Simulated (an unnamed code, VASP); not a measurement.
**Two plane-wave programs on AlV3N4**

Contents of INCAR:

```
PREC = Accurate
ENCUT = 600
EDIFF = 1E-6
ISMEAR = 0
SIGMA = 0.1
LREAL = F
LASPH = T
NELM = 150
ALGO = Normal
ISIF = 3
LWAVE = F
LCHARG = F
ISPIN = 2
MAGMOM = 0 2 2 -2 0 0 0 0
LORBIT = 11
LMAXMIX = 4
GGA = PE
IBRION = 2
NSW = 90
EDIFFG = -0.04
```

Contents of KPOINTS:

```
regular mesh
0
Gamma
  6 6 2
```

POSCAR

```
AlV3N4
1.0
    3.2640477900      0.0000000000      0.0000000000
    0.0000000000      3.2640477900      0.0000000000
    0.0000000000      0.0000000000      9.2321212900
Al V N
1 3 4
Direct
    0.5000000000      0.5000000000      0.0000000000
    0.0000000000      0.0000000000      0.7500000000
    0.0000000000      0.0000000000      0.2500000000
    0.5000000000      0.5000000000      0.5000000000
    0.0000000000      0.0000000000      0.0000000000
    0.5000000000      0.5000000000      0.2500000000
    0.0000000000      0.0000000000      0.5000000000
    0.5000000000      0.5000000000      0.7500000000
```

Input for the unnamed code:

```yaml
crystal:
  lattice:
    - [3.26404779, 0.0, 0.0]
    - [0.0, 3.26404779, 0.0]
    - [0.0, 0.0, 9.23212129]
  atoms:
    - { symbol: Al, position: [0.5, 0.5, 0.0] }
    - { symbol: V, position: [0.0, 0.0, 0.75], spin: 2.0 }
    - { symbol: V, position: [0.0, 0.0, 0.25], spin: 2.0 }
    - { symbol: V, position: [0.5, 0.5, 0.5], spin: -2.0 }
    - { symbol: "N", position: [0.0, 0.0, 0.0] }
    - { symbol: "N", position: [0.5, 0.5, 0.25] }
    - { symbol: "N", position: [0.0, 0.0, 0.5] }
    - { symbol: "N", position: [0.5, 0.5, 0.75] }
basis:
  ecutwfc: 420
kpoints:
  mp_grid: { grid: [6, 6, 2] }
hamiltonian:
  xc: pbe
scf:
  occupations: { method: gaussian, width: 0.1 }
  lower_state_search: "off"
output:
  forces: true
  stress: true
  eigenvalues: true
  populations: true
magnetization:
  spin_polarized: true
relax:
  adjacent_minimum: "off"
  f_tol: 0.04
  max_steps: 70
  cell: { stress_tol: 0.4 }
```

Alike in both runs: task relaxation of cell and atoms; functional PBE; k mesh 6 × 6 × 2; occupations gaussian, width 0.1 eV; collinear spin.

|  | VASP | unnamed code |
| --- | --- | --- |
| version | VASP 6.6.1 | unnamed code |
| potentials or method | VASP PAW PBE potentials, release 64 (Al, V_sv, N), cutoff 600 eV | scalar-relativistic, plane waves, PAW |
| valence electrons in the cell | 62 | 62 |

```tsv
	VASP	unnamed code	unnamed code less VASP
gap on the k mesh at the Fermi level, each at its own relaxed structure (eV)	none	none	-
net moment per atom (μB)	0.00	0.15	+0.146
size of the moment on the site where the two differ most (μB)	0.00	0.62	+0.611
relaxed volume (Å³/atom)	8.72	8.76	+0.040
relaxed length of the cell vector where the two differ most in proportion (Å)	8.357	8.374	+0.0175
```

The net moments are unlike, so the other rows may belong to different states. Site moments also hang on the region over which each program counts them. A gap of «none» marks a metal or a gap that the smearing closes.

Noted on VASP's run: the volume moved by over 15 %.

Cost of the runs:

|  | unnamed code | VASP |
| --- | --- | --- |
| wall time | 129 s | not given |
| run on | 1 thread | 1 core |
| processor | Intel Xeon Platinum 8259CL (Skylake/Cascade Lake) | virtual AMD Turin |
| launch command | `dft run input.yaml --threads 1 --pin off --max-ram 2560MiB --backend cpu --events-out ev --progress --plain --runs-dir out` | `mpirun -np 1 vasp_std > vasp.out` |

Each run was timed once on a host shared with other jobs, which can slow it. The unnamed code's time covers its whole relaxation, of 9 steps. The unnamed code was a development build.
